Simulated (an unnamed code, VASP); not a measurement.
**SnO2 in VASP and in the unnamed code**

File INCAR:

```
ALGO = Normal
EDIFF = 1E-6
ENCUT = 520
GGA = CA
ISIF = 2
ISMEAR = 0
LASPH = T
LCHARG = F
LREAL = F
LWAVE = F
NBANDS = 64
NELM = 60
PREC = Accurate
SIGMA = 0.05
```

Contents of KPOINTS:

```
k-points
0
Gamma
  6 6 6
```

POSCAR

```
SnO2
1.0
    4.5686132768      0.0000000000      0.0000000000
    0.0000000000      5.3856764553      0.0000000000
    0.0000000000      0.0000000000      5.0545674143
Sn O
4 8
Direct
    0.5000000000      0.6673419135      0.7500000000
    0.0000000000      0.8326580865      0.2500000000
    0.5000000000      0.3326580865      0.2500000000
    0.0000000000      0.1673419135      0.7500000000
    0.7309254637      0.6050162923      0.0776916535
    0.2309254637      0.8949837077      0.9223083465
    0.7690745363      0.8949837077      0.5776916535
    0.2690745363      0.6050162923      0.4223083465
    0.7309254637      0.3949837077      0.5776916535
    0.2309254637      0.1050162923      0.4223083465
    0.7690745363      0.1050162923      0.0776916535
    0.2690745363      0.3949837077      0.9223083465
```

Input for the unnamed code:

```yaml
crystal:
  lattice:
    - [4.5686132768, 0.0, 0.0]
    - [0.0, 5.3856764553, 0.0]
    - [0.0, 0.0, 5.0545674143]
  atoms:
    - { symbol: Sn, position: [0.5, 0.6673419135, 0.75] }
    - { symbol: Sn, position: [0.0, 0.8326580865, 0.25] }
    - { symbol: Sn, position: [0.5, 0.3326580865, 0.25] }
    - { symbol: Sn, position: [0.0, 0.1673419135, 0.75] }
    - { symbol: O, position: [0.7309254637, 0.6050162923, 0.0776916535] }
    - { symbol: O, position: [0.2309254637, 0.8949837077, 0.9223083465] }
    - { symbol: O, position: [0.7690745363, 0.8949837077, 0.5776916535] }
    - { symbol: O, position: [0.2690745363, 0.6050162923, 0.4223083465] }
    - { symbol: O, position: [0.7309254637, 0.3949837077, 0.5776916535] }
    - { symbol: O, position: [0.2309254637, 0.1050162923, 0.4223083465] }
    - { symbol: O, position: [0.7690745363, 0.1050162923, 0.0776916535] }
    - { symbol: O, position: [0.2690745363, 0.3949837077, 0.9223083465] }
basis:
  ecutwfc: 520.0
kpoints:
  mp_grid: { grid: [6, 6, 6] }
hamiltonian:
  xc: lda
  pseudopotentials: { kind: paw, paw: { folder: soft_1 } }
scf:
  occupations: { method: gaussian, width: 0.05 }
output:
  forces: true
  stress: true
  eigenvalues: true
```

Change from the starting cell: volume 10.364 Å^3 an atom, stretch along b over the lengths across it, relative to the relaxed cell 0.9736.

Alike in both runs: task single point; functional LDA; k mesh 6 × 6 × 6; occupations gaussian, width 0.05 eV; no spin polarisation.

|  | VASP | unnamed code |
| --- | --- | --- |
| version | VASP 6.6.1 | unnamed code |
| potentials or method | VASP PAW LDA potentials, release 64 (Sn_d, O), cutoff 520 eV | scalar-relativistic, plane waves, PAW |
| valence electrons in the cell | 104 | 104 |

```csv
,VASP,unnamed code,unnamed code less VASP
gap on the k mesh at the Fermi level (eV),2.87,2.83,-0.035
least direct gap on the mesh (eV),2.87,2.83,-0.035
rms of the force components (eV/Å),0.252,0.233,-0.0188
```

LDA's correlation is that of Perdew and Zunger in VASP and of Perdew and Wang (1992) in the unnamed code. Atom by atom the forces differ by 0.019 eV/Å (rms over components).

Time and hardware:

- unnamed code: 23 s of wall time on 4 threads of an Arm Neoverse N1, started by `dft run input.yaml --threads 4 --pin off --max-ram 8192MiB --backend cpu --events-out ev --progress --plain --runs-dir out`.

Each time is that of a single run on a shared host, so it is rough. A run may also have computed things that aren't shown. The unnamed code was a development build.
